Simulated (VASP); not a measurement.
# ZnSe (I-4m2) in VASP: notebook

Runs on ZnSe. Level: r2SCAN. Tasks: single point.

Program: VASP 6.6.1. These are calculated values, not measurements. Logs are shortened: lines on timing, memory, paths and dates and some standing lists are left out, and cuts for length are marked.

**1. The cell of the first run**

The structure is tetragonal, space group I-4m2 (No. 119). Conventional cell: a = 3.986 Å, b = 3.986 Å, c = 5.683 Å, α = 90.00°, β = 90.00°, γ = 90.00°. Within 3.2 Å of Zn (site symmetry -4m2) lie 4 Se at 2.45 Å. Se (site symmetry -4m2) has 4 Zn at 2.45 Å within 3.2 Å.

**2. Single point, r2SCAN (in-plane strain -0.005)**

POSCAR reads:

```
ZnSe
1.0
    2.8187651083      2.8187651083      0.0000000000
   -2.8187651083      2.8187651083      0.0000000000
    0.0000000000      2.8187651083      2.8414285463
Zn Se
1 1
Direct
    0.0000000000      0.0000000000      0.0000000000
    0.7500000000      0.2500000000      0.5000000000
```

INCAR.step1 reads:

```
SYSTEM = ZnSe
ALGO = Normal
EDIFF = 1E-4
ENCUT = 520
GGA = PE
ISMEAR = 0
LASPH = .TRUE.
LCHARG = .FALSE.
LREAL = .FALSE.
LWAVE = .TRUE.
NBANDS = 16
NELM = 100
PREC = Accurate
SIGMA = 0.01
```

INCAR.step2 reads:

```
SYSTEM = ZnSe
ALGO = Normal
EDIFF = 1E-7
ENCUT = 520
ISIF = 2
ISMEAR = 0
ISTART = 1
LASPH = .TRUE.
LCHARG = .FALSE.
LMIXTAU = .TRUE.
LREAL = .FALSE.
LWAVE = .FALSE.
METAGGA = R2SCAN
NBANDS = 16
NELM = 100
PREC = Accurate
SIGMA = 0.01
```

KPOINTS reads:

```
k-points
0
G
  8 8 8
  0 0 0
```

Potentials or basis: VASP PAW PBE potentials, release 64 (Zn, Se).

Launch:

```bash
$ cat potpaw_PBE.64/Zn/POTCAR potpaw_PBE.64/Se/POTCAR > POTCAR
$ cp INCAR.step1 INCAR
$ mpirun -np 1 vasp_std > vasp.out
$ cp INCAR.step2 INCAR
$ mpirun -np 1 vasp_std > vasp.out
```

OUTCAR:

```text
SYSTEM = ZnSe
   EDIFF = 1E-7
   ENCUT = 520
   ISIF = 2
   ISMEAR = 0
   ISTART = 1
   LASPH = .TRUE.
   LREAL = .FALSE.
   METAGGA = R2SCAN
   NELM = 100
   PREC = Accurate

 ion  position               nearest neighbor table
   1  0.000  0.000  0.000-   2 2.45   2 2.45   2 2.45   2 2.45
   2  0.750  0.250  0.500-   1 2.45   1 2.45   1 2.45   1 2.45

  LATTYP: Found a body centered tetragonal cell.
 ALAT       =     3.9863358453
 C/A-ratio  =     1.4255841237

  Lattice vectors:

 A1 = (   2.8187651083,   0.0000000000,  -2.8414285463)
 A2 = (  -2.8187651083,   0.0000000000,  -2.8414285463)
 A3 = (   0.0000000000,   2.8187651083,   2.8414285463)

Analysis of symmetry for initial positions (statically):
=====================================================================
 Subroutine PRICEL returns:
 Original cell was already a primitive cell.

 Routine SETGRP: Setting up the symmetry group for a
 body centered tetragonal supercell.

 Subroutine GETGRP returns: Found  8 space group operations
 (whereof  8 operations were pure point group operations)
 out of a pool of 16 trial point group operations.

The static configuration has the point symmetry D_2d.

Analysis of symmetry for dynamics (positions and initial velocities):
=====================================================================
 Subroutine PRICEL returns:
 Original cell was already a primitive cell.

 Routine SETGRP: Setting up the symmetry group for a
 body centered tetragonal supercell.

 Subroutine GETGRP returns: Found  8 space group operations
 (whereof  8 operations were pure point group operations)
 out of a pool of 16 trial point group operations.

The dynamic configuration has the point symmetry D_2d.

 Subroutine INISYM returns: Found  8 space group operations
 (whereof  8 operations are pure point group operations),
 and found     1 'primitive' translations

----------------------------------------------------------------------------------------

                                     Primitive cell

  volume of cell :      45.1528

  direct lattice vectors                    reciprocal lattice vectors
     2.818765108  2.818765108  0.000000000     0.177382641  0.177382641 -0.175967825
    -2.818765108  2.818765108  0.000000000    -0.177382641  0.177382641 -0.175967825
     0.000000000  2.818765108  2.841428546     0.000000000  0.000000000  0.351935649

  length of vectors
     3.986335845  3.986335845  4.002393399     0.306421080  0.306421080  0.351935649

  position of ions in fractional coordinates (direct lattice)
     0.000000000  0.000000000  0.000000000
     0.750000000  0.250000000  0.500000000

  ion indices of the primitive-cell ions
   primitive index   ion index
                 1           1
                 2           2

----------------------------------------------------------------------------------------

 KPOINTS: k-points

Automatic generation of k-mesh.
 Grid dimensions read from file:
 generate k-points for:    8    8    8

 Generating k-lattice:

  Cartesian coordinates                     Fractional coordinates (reciprocal lattice)
     0.022172830  0.022172830 -0.021995978     0.125000000  0.000000000  0.000000000
    -0.022172830  0.022172830 -0.021995978     0.000000000  0.125000000  0.000000000
     0.000000000  0.000000000  0.043991956     0.000000000  0.000000000  0.125000000

  Length of vectors
     0.038302635  0.038302635  0.043991956

  Shift w.r.t. Gamma in fractional coordinates (k-lattice)
     0.000000000  0.000000000  0.000000000

 Subroutine IBZKPT returns following result:
 ===========================================

 Found     59 irreducible k-points:

 Following reciprocal coordinates:
            Coordinates               Weight
  0.000000  0.000000  0.000000      1.000000
  0.125000  0.000000  0.000000      8.000000
  0.250000  0.000000  0.000000      8.000000
  0.375000  0.000000  0.000000      8.000000
  0.500000  0.000000  0.000000      4.000000
  0.125000  0.125000  0.000000      8.000000
[... 16 lines left out ...]
  0.250000  0.000000  0.125000      4.000000
  0.375000  0.000000  0.125000      8.000000
 [... further k-points ...]
   k-points           NKPTS =     59   k-points in BZ     NKDIM =     59   number of bands    NBANDS=     16
   number of dos      NEDOS =    301   number of ions     NIONS =      2
   total plane-waves  NPLWV =  27000
   dimension x,y,z NGX =    30 NGY =   30 NGZ =   30
   dimension x,y,z NGXF=    60 NGYF=   60 NGZF=   60
   ions per type =               1   1
   NGX,Y,Z   is equivalent  to a cutoff of  12.51, 12.51, 12.46 a.u.
   NGXF,Y,Z  is equivalent  to a cutoff of  25.02, 25.02, 24.92 a.u.
 SYSTEM =  ZnSe
   PREC   = accura    normal or accurate (medium, high low for compatibility)
   ISTART =      1    job   : 0-new  1-cont  2-samecut
   ICHARG =      0    charge: 1-file 2-atom 10-const
   ISPIN  =      1    spin polarized calculation?
   LNONCOLLINEAR =      F non collinear calculations
   LSORBIT =      F    spin-orbit coupling
   LASPH  =      T    aspherical Exc in radial PAW
   ENCUT  =  520.0 eV  38.22 Ry    6.18 a.u.   7.41  7.41  7.44*2*pi/ulx,y,z
   NELM   =    100;   NELMIN=  2; NELMDL=  0     # of ELM steps
   EDIFF  = 0.1E-06   stopping-criterion for ELM
   LREAL  =      F    real-space projection
   EDIFFG = 0.1E-05   stopping-criterion for IOM
   NSW    =      0    number of steps for IOM
   IBRION =     -1    ionic relax: 0-MD 1-quasi-New 2-CG
   NFREE  =      0    steps in history (QN), initial steepest desc. (CG)
   ISIF   =      2    stress and relaxation
   ISYM   =      2    0-nonsym 1-usesym 2-fastsym
   POTIM  = 0.5000    time-step for ionic-motion
   TEBEG  =    0.0;   TEEND  =   0.0 temperature during run
   PSTRESS=    0.0 pullay stress
   NELECT =      18.0000    total number of electrons
   NUPDOWN=      -1.0000    fix difference up-down
   EMIN   =  10.00;   EMAX   =-10.00  energy-range for DOS
   EFERMI =   0.00;   METHOD = LEGACY
   ISMEAR =     0;   SIGMA  =   0.01  broadening in eV -4-tet -1-fermi 0-gaus
   EFERMI_NEDOS =   21; number of points for ismear=-14 and -15
   IALGO  =     38    algorithm
   IMIX   =      4    mixing-type and parameters
     AMIX     =   0.40;   BMIX     =  1.00
     AMIX_MAG =   1.60;   BMIX_MAG =  1.00
  volume/ion in A,a.u.               =      22.58       152.35
  Fermi-wavevector in a.u.,A,eV,Ry     =   1.204863  2.276860 19.751492  1.451694
  Thomas-Fermi vector in A             =   2.340575
   LORBIT       =      0    0 simple, 1 ext, 2 COOP (PROOUT), +10 PAW based schemes
   METAGGA = R2SCAN    functional components
   LHFCALC =     F    Hartree Fock is set to
   AEXX    =    0.0000 exact exchange contribution
   IVDW    =     0    specifies the selected vdW correction
   LEPSILON=     F    determine dielectric tensor
   LRPA    =     F    only Hartree local field effects (RPA)
 non-spin polarized calculation
 Gauss-broadening in eV      SIGMA  =   0.01
  energy-cutoff  :      520.00
  volume of cell :       45.15
 maximum number of plane-waves:      1243
 NGX is ok and might be reduce to    30

 number of electron      18.0000005 magnetization

 Free energy of the ion-electron system (eV)
  ---------------------------------------------------
  ext. energy  EPLUGINS =         0.00000000
  ---------------------------------------------------
  free energy    TOTEN  =       -24.90847839 eV

  energy without entropy =      -24.90847839  energy(sigma->0) =      -24.90847839

 E-fermi :   1.5002     XC(G=0):  -9.9589

 val. band max:        1.3773193678   @ k =   0.0000   0.0000   0.0000
 cond. band min:       3.2685561842   @ k =   0.0000   0.0000   0.0000
 fundamental gap:      1.8912368163
 Fermi energy:         1.5002098381

 k-point     1 :       0.0000    0.0000    0.0000
  band No.  band energies     occupation
      1     -12.3996      2.00000
      2      -5.3580      2.00000
      3      -5.3543      2.00000
      4      -5.3543      2.00000
      5      -4.9411      2.00000
      6      -4.9396      2.00000
[... 8 lines left out ...]
     15      13.3354      0.00000
     16      13.4854      0.00000

 k-point     2 :       0.1250    0.0000    0.0000
  band No.  band energies     occupation
      1     -12.2939      2.00000
      2      -5.3472      2.00000
      3      -5.3394      2.00000
      4      -5.3371      2.00000
      5      -4.9423      2.00000
      6      -4.9412      2.00000
[... 8 lines left out ...]
     15      12.6658      0.00000
     16      12.8866      0.00000

 k-point     3 :       0.2500    0.0000    0.0000
  band No.  band energies     occupation
      1     -12.0193      2.00000
      2      -5.3025      2.00000
      3      -5.2988      2.00000
      4      -5.2849      2.00000
      5      -4.9404      2.00000
      6      -4.9403      2.00000
[... 8 lines left out ...]
     15      12.4010      0.00000
     16      12.7171      0.00000

 k-point     4 :       0.3750    0.0000    0.0000
  band No.  band energies     occupation
      1     -11.7108      2.00000
      2      -5.2713      2.00000
      3      -5.2667      2.00000
      4      -5.0762      2.00000
      5      -4.9308      2.00000
      6      -4.9292      2.00000
[... 8 lines left out ...]
     15      13.5651      0.00000
     16      13.5989      0.00000

 k-point     5 :       0.5000    0.0000    0.0000
  band No.  band energies     occupation
      1     -11.5705      2.00000
      2      -5.2609      2.00000
      3      -5.2560      2.00000
      4      -4.9236      2.00000
      5      -4.9214      2.00000
      6      -4.7821      2.00000
[... 8 lines left out ...]
     15      15.1799      0.00000
     16      15.2511      0.00000

 k-point     6 :       0.1250    0.1250    0.0000
  band No.  band energies     occupation
      1     -12.1317      2.00000
      2      -5.3296      2.00000
      3      -5.3187      2.00000
      4      -5.3008      2.00000
      5      -4.9519      2.00000
      6      -4.9329      2.00000
[... 8 lines left out ...]
     15      12.6431      0.00000
     16      14.0596      0.00000

 k-point     7 :       0.2500    0.1250    0.0000
  band No.  band energies     occupation
      1     -11.8416      2.00000
      2      -5.2786      2.00000
      3      -5.2696      2.00000
      4      -5.2211      2.00000
      5      -4.9524      2.00000
      6      -4.9214      2.00000
[... 8 lines left out ...]
     15      13.4120      0.00000
     16      14.4916      0.00000

 k-point     8 :       0.3750    0.1250    0.0000
  band No.  band energies     occupation
      1     -11.5809      2.00000
      2      -5.2529      2.00000
      3      -5.2449      2.00000
      4      -4.9846      2.00000
      5      -4.9364      2.00000
      6      -4.8819      2.00000
[... 8 lines left out ...]
     15      13.3703      0.00000
     16      15.1756      0.00000

 k-point     9 :       0.5000    0.1250    0.0000
  band No.  band energies     occupation
      1     -11.5329      2.00000
      2      -5.2555      2.00000
      3      -5.2347      2.00000
      4      -4.9703      2.00000
      5      -4.9198      2.00000
      6      -4.8017      2.00000
[... 8 lines left out ...]
     15      14.6146      0.00000
     16      15.2387      0.00000
[... 172 lines left out ...]
 k-point    19 :       0.5000    0.3750    0.0000
  band No.  band energies     occupation
      1     -11.3304      2.00000
      2      -5.2826      2.00000
      3      -5.1098      2.00000
      4      -5.0868      2.00000
      5      -4.8981      2.00000
      6      -4.7737      2.00000
[... 8 lines left out ...]
     15      15.6878      0.00000
     16      16.4908      0.00000

 k-point    20 :      -0.3750    0.3750    0.0000
  band No.  band energies     occupation
      1     -11.4733      2.00000
      2      -5.3219      2.00000
      3      -5.1370      2.00000
      4      -5.1298      2.00000
      5      -4.8994      2.00000
      6      -4.8949      2.00000
[... 8 lines left out ...]
     15      15.2937      0.00000
     16      17.8091      0.00000

 k-point    21 :       0.5000    0.5000    0.0000
  band No.  band energies     occupation
      1     -11.2835      2.00000
      2      -5.3020      2.00000
      3      -5.0876      2.00000
      4      -5.0798      2.00000
      5      -4.8888      2.00000
      6      -4.7547      2.00000
[... 8 lines left out ...]
     15      15.9607      0.00000
     16      16.4682      0.00000

 k-point    22 :       0.0000    0.0000    0.1250
  band No.  band energies     occupation
      1     -12.2599      2.00000
      2      -5.3643      2.00000
      3      -5.3222      2.00000
      4      -5.3221      2.00000
      5      -4.9530      2.00000
      6      -4.9323      2.00000
[... 8 lines left out ...]
     15      13.3214      0.00000
     16      13.7136      0.00000

 k-point    23 :       0.2500    0.0000    0.1250
  band No.  band energies     occupation
      1     -12.1301      2.00000
      2      -5.3305      2.00000
      3      -5.3165      2.00000
      4      -5.3031      2.00000
      5      -4.9515      2.00000
      6      -4.9325      2.00000
[... 8 lines left out ...]
     15      12.6816      0.00000
     16      14.0369      0.00000

 k-point    24 :       0.3750    0.0000    0.1250
  band No.  band energies     occupation
      1     -11.8395      2.00000
      2      -5.2755      2.00000
      3      -5.2741      2.00000
      4      -5.2217      2.00000
      5      -4.9527      2.00000
      6      -4.9189      2.00000
[... 8 lines left out ...]
     15      13.4160      0.00000
     16      14.4493      0.00000

 [... further k-points ...]
[... 5 lines left out ...]
  --------------------------------------------------------------------------------------
  -------------------------------------------------------------------------------------
  Total        0.1852766      0.1852766      0.0948940      0.0000000      0.0000000      0.0000000
  in kB        6.5742569      6.5742569      3.3671668      0.0000000      0.0000000      0.0000000
  external PRESSURE =       5.5052269 kB  Pullay stress =       0.0000000 kB

 VOLUME and BASIS-vectors are now :
 -----------------------------------------------------------------------------
  energy-cutoff  :      520.00
  volume of cell :       45.15
      direct lattice vectors                 reciprocal lattice vectors
     2.818765108  2.818765108  0.000000000     0.177382641  0.177382641 -0.175967825
    -2.818765108  2.818765108  0.000000000    -0.177382641  0.177382641 -0.175967825
     0.000000000  2.818765108  2.841428546     0.000000000  0.000000000  0.351935649

 POSITION                                       TOTAL-FORCE (eV/Angst)
 -----------------------------------------------------------------------------------
      0.00000      0.00000      0.00000         0.000000      0.000000      0.000000
      1.40938      4.22815      1.42071        -0.000000     -0.000000      0.000000
 -----------------------------------------------------------------------------------
    total drift:                               -0.000047      0.000000     -0.000000

  FREE ENERGIE OF THE ION-ELECTRON SYSTEM (eV)
  ---------------------------------------------------
  free  energy   TOTEN  =       -24.9084783943 eV

  energy  without entropy=      -24.9084783943  energy(sigma->0) =      -24.90847839
```

Wall time 3.5 min (1 thread of Intel Xeon Platinum 8259CL at 2.50GHz (Skylake/Cascade Lake), shared host); peak memory 0.2 GiB.

What came out:

* Free energy: -24.9085 eV
* Pressure: 0.6 GPa
* Band gap on the k mesh: 1.89 eV

Stress tensor (GPa, compression positive):
```
0.66 0.00 0.00
0.00 0.66 0.00
0.00 0.00 0.34
```

Caveat: the cell differs from its parent crystal (in-plane strain -0.005); the PAW data sets were made with another functional, which shifts forces and pressure a little.

(Continued in part 2 of 2.)
